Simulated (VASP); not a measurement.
# CdS (P6_3/mmc) in VASP: single point with r2SCAN

Aim: the single point of CdS with r2SCAN.

Everything below comes from runs of VASP 6.6.1. Logs are shortened: lines on timing, memory, paths and dates and some standing lists are left out, and cuts for length are marked.

## Step 1: The cell of the first run

The structure is hexagonal, space group P6_3/mmc (No. 194). The conventional cell has a = 3.802 Å, b = 3.802 Å, c = 6.380 Å, α = 90.00°, β = 90.00°, γ = 120.00°. Cd (site symmetry -3m) has 6 S at 2.71 Å and 2 Cd at 3.19 Å within 3.6 Å. Within 3.6 Å of S (site symmetry -6m2) lie 6 Cd at 2.71 Å.

## Step 2: Single point, r2SCAN (19.97 Å³/atom)

POSCAR

```
CdS
1.0
    3.8022405381      0.0000000000      0.0000000000
   -1.9011202691      3.2928368973      0.0000000000
    0.0000000000      0.0000000000      6.3801623673
Cd S
2 2
Direct
    0.0000000000      0.0000000000      0.0000000000
    0.0000000000      0.0000000000      0.5000000000
    0.3333333333      0.6666666667      0.2500000000
    0.6666666667      0.3333333333      0.7500000000
```

INCAR.step1

```
ALGO     = Normal         # electronic algorithm
EDIFF    = 1E-5           # SCF threshold, eV
ENCUT    = 700            # plane-wave cutoff, eV
GGA      = PE             # functional
GGA_COMPAT= F            
ISMEAR   = 0              # smearing method
LASPH    = T              # aspherical terms in the spheres
LCHARG   = F              # write CHGCAR
LREAL    = F              # projectors in reciprocal space
LWAVE    = T              # write WAVECAR
NBANDS   = 34             # bands
NELM     = 120            # most SCF steps
PREC     = Accurate       # precision mode
SIGMA    = 0.01           # smearing width, eV
```

INCAR.step2

```
ALGO     = Normal         # electronic algorithm
EDIFF    = 1E-6           # SCF threshold, eV
ENCUT    = 700            # plane-wave cutoff, eV
GGA_COMPAT= F            
ISIF     = 2              # what is computed and relaxed
ISMEAR   = 0              # smearing method
ISTART   = 1            
LASPH    = T              # aspherical terms in the spheres
LCHARG   = F              # write CHGCAR
LMIXTAU  = T            
LREAL    = F              # projectors in reciprocal space
LWAVE    = F              # write WAVECAR
METAGGA  = R2SCAN         # meta-GGA
NBANDS   = 34             # bands
NELM     = 120            # most SCF steps
PREC     = Accurate       # precision mode
SIGMA    = 0.01           # smearing width, eV
```

KPOINTS

```
k-points
0
Gamma
  6 6 4
```

Potentials or basis: VASP PAW PBE potentials, release 64 (Cd_sv_GW, S).

Command:

```
$ cat potpaw_PBE.64/Cd_sv_GW/POTCAR potpaw_PBE.64/S/POTCAR > POTCAR
$ cp INCAR.step1 INCAR
$ mpirun -np 1 vasp_std > vasp.out
$ cp INCAR.step2 INCAR
$ mpirun -np 1 vasp_std > vasp.out
```

OUTCAR:

```text
EDIFF = 1E-6
   ENCUT = 700
   ISIF = 2
   ISMEAR = 0
   ISTART = 1
   LASPH = T
   LREAL = F
   METAGGA = R2SCAN
   NELM = 120
   PREC = Accurate

 ion  position               nearest neighbor table
   1  0.000  0.000  0.000-   3 2.71   4 2.71   4 2.71   3 2.71   4 2.71   3 2.71
   2  0.000  0.000  0.500-   3 2.71   4 2.71   4 2.71   3 2.71   4 2.71   3 2.71
   3  0.333  0.667  0.250-   1 2.71   2 2.71   1 2.71   2 2.71   1 2.71   2 2.71
   4  0.667  0.333  0.750-   1 2.71   2 2.71   1 2.71   2 2.71   1 2.71   2 2.71

  LATTYP: Found a hexagonal cell.
 ALAT       =     3.8022405381
 C/A-ratio  =     1.6780007218

  Lattice vectors:

 A1 = (   3.8022405381,   0.0000000000,   0.0000000000)
 A2 = (  -1.9011202691,   3.2928368973,   0.0000000000)
 A3 = (   0.0000000000,   0.0000000000,   6.3801623673)

Analysis of symmetry for initial positions (statically):
=====================================================================
 Subroutine PRICEL returns:
 Original cell was already a primitive cell.

 Routine SETGRP: Setting up the symmetry group for a
 hexagonal supercell.

 Subroutine GETGRP returns: Found 24 space group operations
 (whereof 12 operations were pure point group operations)
 out of a pool of 24 trial point group operations.

The static configuration has the point symmetry D_3d.
 The point group associated with its full space group is D_6h.

Analysis of symmetry for dynamics (positions and initial velocities):
=====================================================================
 Subroutine PRICEL returns:
 Original cell was already a primitive cell.

 Routine SETGRP: Setting up the symmetry group for a
 hexagonal supercell.

 Subroutine GETGRP returns: Found 24 space group operations
 (whereof 12 operations were pure point group operations)
 out of a pool of 24 trial point group operations.

The dynamic configuration has the point symmetry D_3d.
 The point group associated with its full space group is D_6h.

 Subroutine INISYM returns: Found 24 space group operations
 (whereof 12 operations are pure point group operations),
 and found     1 'primitive' translations

----------------------------------------------------------------------------------------

                                     Primitive cell

  volume of cell :      79.8806

  direct lattice vectors                    reciprocal lattice vectors
     3.802240538  0.000000000  0.000000000     0.263002824  0.151844751  0.000000000
    -1.901120269  3.292836897  0.000000000     0.000000000  0.303689503  0.000000000
     0.000000000  0.000000000  6.380162367     0.000000000  0.000000000  0.156735823

  length of vectors
     3.802240538  3.802240538  6.380162367     0.303689503  0.303689503  0.156735823

  position of ions in fractional coordinates (direct lattice)
     0.000000000  0.000000000  0.000000000
     0.000000000  0.000000000  0.500000000
     0.333333333  0.666666667  0.250000000
     0.666666667  0.333333333  0.750000000

  ion indices of the primitive-cell ions
   primitive index   ion index
                 1           1
                 2           2
                 3           3
                 4           4

----------------------------------------------------------------------------------------

 KPOINTS: k-points

Automatic generation of k-mesh.
 Grid dimensions read from file:
 generate k-points for:    6    6    4

 Generating k-lattice:

  Cartesian coordinates                     Fractional coordinates (reciprocal lattice)
     0.043833804  0.025307459  0.000000000     0.166666667  0.000000000  0.000000000
     0.000000000  0.050614917  0.000000000     0.000000000  0.166666667  0.000000000
     0.000000000  0.000000000  0.039183956     0.000000000  0.000000000  0.250000000

  Length of vectors
     0.050614917  0.050614917  0.039183956

  Shift w.r.t. Gamma in fractional coordinates (k-lattice)
     0.000000000  0.000000000  0.000000000

 Subroutine IBZKPT returns following result:
 ===========================================

 Found     21 irreducible k-points:

 Following reciprocal coordinates:
            Coordinates               Weight
  0.000000  0.000000  0.000000      1.000000
  0.166667 -0.000000  0.000000      6.000000
  0.333333 -0.000000  0.000000      6.000000
  0.500000 -0.000000  0.000000      3.000000
  0.166667  0.166667  0.000000      6.000000
  0.333333  0.166667  0.000000     12.000000
[... 13 lines left out ...]
  0.333333  0.166667  0.500000     12.000000
  0.333333  0.333333  0.500000      2.000000
   k-points           NKPTS =     21   k-points in BZ     NKDIM =     21   number of bands    NBANDS=     34
   number of dos      NEDOS =    301   number of ions     NIONS =      4
   total plane-waves  NPLWV =  72576
   dimension x,y,z NGX =    36 NGY =   36 NGZ =   56
   dimension x,y,z NGXF=    72 NGYF=   72 NGZF=  112
   ions per type =               2   2
   NGX,Y,Z   is equivalent  to a cutoff of  15.74, 15.74, 14.59 a.u.
   NGXF,Y,Z  is equivalent  to a cutoff of  31.48, 31.48, 29.18 a.u.
 SYSTEM =  unknown system
   PREC   = accura    normal or accurate (medium, high low for compatibility)
   ISTART =      1    job   : 0-new  1-cont  2-samecut
   ICHARG =      0    charge: 1-file 2-atom 10-const
   ISPIN  =      1    spin polarized calculation?
   LNONCOLLINEAR =      F non collinear calculations
   LSORBIT =      F    spin-orbit coupling
   LASPH  =      T    aspherical Exc in radial PAW
   ENCUT  =  700.0 eV  51.45 Ry    7.17 a.u.   8.20  8.20 13.76*2*pi/ulx,y,z
   NELM   =    120;   NELMIN=  2; NELMDL=  0     # of ELM steps
   EDIFF  = 0.1E-05   stopping-criterion for ELM
   LREAL  =      F    real-space projection
   EDIFFG = 0.1E-04   stopping-criterion for IOM
   NSW    =      0    number of steps for IOM
   IBRION =     -1    ionic relax: 0-MD 1-quasi-New 2-CG
   NFREE  =      0    steps in history (QN), initial steepest desc. (CG)
   ISIF   =      2    stress and relaxation
   ISYM   =      2    0-nonsym 1-usesym 2-fastsym
   POTIM  = 0.5000    time-step for ionic-motion
   TEBEG  =    0.0;   TEEND  =   0.0 temperature during run
   PSTRESS=    0.0 pullay stress
   NELECT =      52.0000    total number of electrons
   NUPDOWN=      -1.0000    fix difference up-down
   EMIN   =  10.00;   EMAX   =-10.00  energy-range for DOS
   EFERMI =   0.00;   METHOD = LEGACY
   ISMEAR =     0;   SIGMA  =   0.01  broadening in eV -4-tet -1-fermi 0-gaus
   EFERMI_NEDOS =   21; number of points for ismear=-14 and -15
   IALGO  =     38    algorithm
   IMIX   =      4    mixing-type and parameters
     AMIX     =   0.40;   BMIX     =  1.00
     AMIX_MAG =   1.60;   BMIX_MAG =  1.00
  volume/ion in A,a.u.               =      19.97       134.77
  Fermi-wavevector in a.u.,A,eV,Ry     =   1.418825  2.681190 27.389395  2.013064
  Thomas-Fermi vector in A             =   2.539910
   LORBIT       =      0    0 simple, 1 ext, 2 COOP (PROOUT), +10 PAW based schemes
   METAGGA = R2SCAN    functional components
   LHFCALC =     F    Hartree Fock is set to
   AEXX    =    0.0000 exact exchange contribution
   IVDW    =     0    specifies the selected vdW correction
   LEPSILON=     F    determine dielectric tensor
   LRPA    =     F    only Hartree local field effects (RPA)
 non-spin polarized calculation
 Gauss-broadening in eV      SIGMA  =   0.01
  energy-cutoff  :      700.00
  volume of cell :       79.88
 maximum number of plane-waves:      3382
 NGX is ok and might be reduce to    36

 number of electron      51.9999997 magnetization

 Free energy of the ion-electron system (eV)
  ---------------------------------------------------
  ext. energy  EPLUGINS =         0.00000000
  ---------------------------------------------------
  free energy    TOTEN  =       -58.96095019 eV

  energy without entropy =      -58.96095019  energy(sigma->0) =      -58.96095019

 E-fermi :   5.0828     XC(G=0): -11.2172

 val. band max:        4.8786885066   @ k =   0.0000   0.0000   0.0000
 cond. band min:       6.2872653598   @ k =   0.0000   0.0000   0.0000
 fundamental gap:      1.4085768532
 Fermi energy:         5.0827967541

 k-point     1 :       0.0000    0.0000    0.0000
  band No.  band energies     occupation
      1     -99.6757      2.00000
      2     -99.6750      2.00000
      3     -59.8581      2.00000
      4     -59.8435      2.00000
      5     -59.8386      2.00000
      6     -59.8386      2.00000
[... 26 lines left out ...]
     33      14.7885      0.00000
     34      14.7889      0.00000

 k-point     2 :       0.1667   -0.0000    0.0000
  band No.  band energies     occupation
      1     -99.6757      2.00000
      2     -99.6750      2.00000
      3     -59.8581      2.00000
      4     -59.8435      2.00000
      5     -59.8391      2.00000
      6     -59.8388      2.00000
[... 26 lines left out ...]
     33      13.3678      0.00000
     34      13.9593      0.00000

 k-point     3 :       0.3333   -0.0000    0.0000
  band No.  band energies     occupation
      1     -99.6756      2.00000
      2     -99.6750      2.00000
      3     -59.8580      2.00000
      4     -59.8434      2.00000
      5     -59.8399      2.00000
      6     -59.8390      2.00000
[... 26 lines left out ...]
     33      13.2691      0.00000
     34      15.3667      0.00000

 k-point     4 :       0.5000   -0.0000    0.0000
  band No.  band energies     occupation
      1     -99.6756      2.00000
      2     -99.6750      2.00000
      3     -59.8579      2.00000
      4     -59.8434      2.00000
      5     -59.8403      2.00000
      6     -59.8391      2.00000
[... 26 lines left out ...]
     33      13.6788      0.00000
     34      17.1228      0.00000

 k-point     5 :       0.1667    0.1667    0.0000
  band No.  band energies     occupation
      1     -99.6757      2.00000
      2     -99.6750      2.00000
      3     -59.8580      2.00000
      4     -59.8434      2.00000
      5     -59.8396      2.00000
      6     -59.8390      2.00000
[... 510 lines left out ...]
 k-point    19 :       0.1667    0.1667    0.5000
  band No.  band energies     occupation
      1     -99.6753      2.00000
      2     -99.6753      2.00000
      3     -59.8507      2.00000
      4     -59.8507      2.00000
      5     -59.8390      2.00000
      6     -59.8390      2.00000
[... 26 lines left out ...]
     33      13.9778      0.00000
     34      13.9778      0.00000

 k-point    20 :       0.3333    0.1667    0.5000
  band No.  band energies     occupation
      1     -99.6753      2.00000
      2     -99.6753      2.00000
      3     -59.8506      2.00000
      4     -59.8506      2.00000
      5     -59.8395      2.00000
      6     -59.8395      2.00000
[... 26 lines left out ...]
     33      14.6015      0.00000
     34      14.6015      0.00000

 k-point    21 :       0.3333    0.3333    0.5000
  band No.  band energies     occupation
      1     -99.6753      2.00000
      2     -99.6753      2.00000
      3     -59.8506      2.00000
      4     -59.8506      2.00000
      5     -59.8392      2.00000
      6     -59.8392      2.00000
[... 26 lines left out ...]
     33      14.1696      0.00000
     34      14.1696      0.00000

------------------------ aborting loop because EDIFF is reached ----------------------------------------

  FORCE on cell =-STRESS in cart. coord.  units (eV):
  Direction    XX          YY          ZZ          XY          YZ          ZX
  --------------------------------------------------------------------------------------
  -------------------------------------------------------------------------------------
  Total        1.2376901      1.2376901      1.3696454     -0.0000000     -0.0000000      0.0000000
  in kB       24.8245248     24.8245248     27.4711720     -0.0000000     -0.0000000      0.0000000
  external PRESSURE =      25.7067406 kB  Pullay stress =       0.0000000 kB

 VOLUME and BASIS-vectors are now :
 -----------------------------------------------------------------------------
  energy-cutoff  :      700.00
  volume of cell :       79.88
      direct lattice vectors                 reciprocal lattice vectors
     3.802240538  0.000000000  0.000000000     0.263002824  0.151844751  0.000000000
    -1.901120269  3.292836897  0.000000000     0.000000000  0.303689503  0.000000000
     0.000000000  0.000000000  6.380162367     0.000000000  0.000000000  0.156735823

 POSITION                                       TOTAL-FORCE (eV/Angst)
 -----------------------------------------------------------------------------------
      0.00000      0.00000      0.00000         0.000000     -0.000000     -0.000000
      0.00000      0.00000      3.19008         0.000000     -0.000000     -0.000000
     -0.00000      2.19522      1.59504         0.000000     -0.000000     -0.000000
      1.90112      1.09761      4.78512        -0.000000      0.000000      0.000000
 -----------------------------------------------------------------------------------
    total drift:                               -0.000000      0.000000      0.000000

  FREE ENERGIE OF THE ION-ELECTRON SYSTEM (eV)
  ---------------------------------------------------
  free  energy   TOTEN  =       -58.9609501878 eV

  energy  without entropy=      -58.9609501878  energy(sigma->0) =      -58.96095019
```

It took 7.4 min on 1 thread of Intel Xeon 6975P-C (Granite Rapids), shared host; peak memory 0.33 GiB.

What came out:

```
Free energy            : -58.9610 eV
Pressure               : 2.6 GPa
Band gap on the k mesh : 1.41 eV
```

Levels at points of the mesh, in eV from the valence-band top:
```tsv
k point	band 22	band 23	band 24	band 25	band 26	band 27	band 28	band 29	band 30	band 31
(0.00, 0.00, 0.00)	-1.03	-0.86	-0.86	0.00	0.00	1.41	3.99	7.27	7.27	8.15
(0.50, 0.00, 0.00)	-3.99	-3.31	-2.24	-1.48	-0.05	3.03	4.27	4.33	6.43	7.49
(0.00, 0.00, 0.50)	-3.62	-0.40	-0.40	-0.40	-0.40	3.79	3.79	7.35	7.35	7.78
(0.50, 0.00, 0.50)	-4.86	-1.40	-1.40	-1.26	-1.26	2.57	2.57	6.32	6.32	8.81
```

Caveat: the PAW data sets were made with another functional, which shifts forces and pressure a little. A k mesh can miss the band edges.
